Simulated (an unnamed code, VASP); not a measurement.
**BiTe in VASP and in the unnamed code**

Contents of POSCAR:

```
BiTe
1.0
    0.0000000000      3.2350000000      3.2350000000
    3.2350000000      0.0000000000      3.2350000000
    3.2350000000      3.2350000000      0.0000000000
Bi Te
1 1
Direct
    0.0000000000      0.0000000000      0.0000000000
    0.5000000000      0.5000000000      0.5000000000
```

File INCAR.step1:

```
SYSTEM = BiTe
PREC     = Accurate       ! precision mode
ENCUT    = 600            ! plane-wave cutoff, eV
EDIFF    = 1E-5           ! SCF threshold, eV
ISMEAR   = -1             ! smearing method
SIGMA    = 0.05           ! smearing width, eV
LREAL    = .FALSE.        ! projectors in reciprocal space
LASPH    = .TRUE.         ! aspherical terms in the spheres
NELM     = 100            ! most SCF steps
ALGO     = Normal         ! electronic algorithm
LWAVE    = .TRUE.         ! write WAVECAR
LCHARG   = .FALSE.        ! write CHGCAR
GGA      = PE             ! functional
NBANDS   = 18             ! bands
```

INCAR.step2

```
SYSTEM = BiTe
PREC     = Accurate       ! precision mode
ENCUT    = 600            ! plane-wave cutoff, eV
EDIFF    = 1E-6           ! SCF threshold, eV
ISMEAR   = -1             ! smearing method
SIGMA    = 0.05           ! smearing width, eV
LREAL    = .FALSE.        ! projectors in reciprocal space
LASPH    = .TRUE.         ! aspherical terms in the spheres
NELM     = 100            ! most SCF steps
ALGO     = Normal         ! electronic algorithm
ISIF     = 3              ! what is computed and relaxed
LWAVE    = .FALSE.        ! write WAVECAR
LCHARG   = .FALSE.        ! write CHGCAR
GGA      = PE             ! functional
LHFCALC  = .TRUE.         ! exact exchange
AEXX     = 1.0            ! exact-exchange fraction
ALDAC    = 0.0          
AGGAC    = 0.0          
PRECFOCK = Normal       
IBRION   = 2              ! ionic algorithm
NSW      = 60             ! ionic steps
EDIFFG   = -0.01          ! ionic threshold
ISTART   = 1
```

KPOINTS

```
regular mesh
0
G
  4 4 4
  0 0 0
```

File input:

```
crystal:
  lattice:
    - [0.0, 3.235, 3.235]
    - [3.235, 0.0, 3.235]
    - [3.235, 3.235, 0.0]
  atoms:
    - { symbol: Bi, position: [0.0, 0.0, 0.0] }
    - { symbol: Te, position: [0.5, 0.5, 0.5] }
hamiltonian:
  xc: hf
  pseudopotentials: { kind: paw }
kpoints:
  mp_grid: { grid: [4, 4, 4] }
scf:
  occupations: { method: fermi_dirac, width: 0.05 }
output:
  forces: true
  stress: true
  eigenvalues: true
relax:
  f_tol: 0.01
  max_steps: 40
  cell: { stress_tol: 0.05 }
```

Alike in both runs: task relaxation of cell and atoms; functional HF; k mesh 4 × 4 × 4; occupations fermi-dirac, width 0.05 eV; no spin polarisation.

```csv
,VASP,unnamed code
version,VASP 6.6.1,unnamed code
potentials or method,"VASP PAW PBE potentials, release 64 (Bi_d, Te)",unnamed-code PAW
plane-wave cutoff (eV),600,420
valence electrons in the cell,21,31
```

The unnamed code gave:

- gap on the k mesh at the Fermi level, each at its own relaxed structure (eV): none
- relaxed volume (Å³/atom): 35.17
- relaxed length of the cell vector where the two differ most in proportion (Å): 4.634

Q: Estimate VASP's values.

A: gap on the k mesh at the Fermi level, each at its own relaxed structure (eV): none; relaxed volume (Å³/atom): 33.59; relaxed length of the cell vector where the two differ most in proportion (Å): 4.563.

VASP's potentials were made for PBE, not for HF. A gap of «none» marks a metal or a gap that the smearing closes. VASP's potentials hold 21 valence electrons a cell and the unnamed code's 31, so a difference there can come from the potentials and not from the codes.

The k mesh is coarse, so the values compare programs but aren't converged. Spin-orbit coupling is off throughout. Noted on the unnamed code's run: the plane-wave basis is chosen anew once the cell has moved, so the energies of steps on either side of that aren't comparable.

How long it took:

- unnamed code: 82 s of wall time on 1 NVIDIA H100 GPU, with 2 threads of an AMD EPYC 7R13 (Zen 3).

Each run was timed once on a shared host, so it is rough. The unnamed code's time covers its whole relaxation, of 5 steps. The unnamed code was a development build. These times show the scale of the cost.
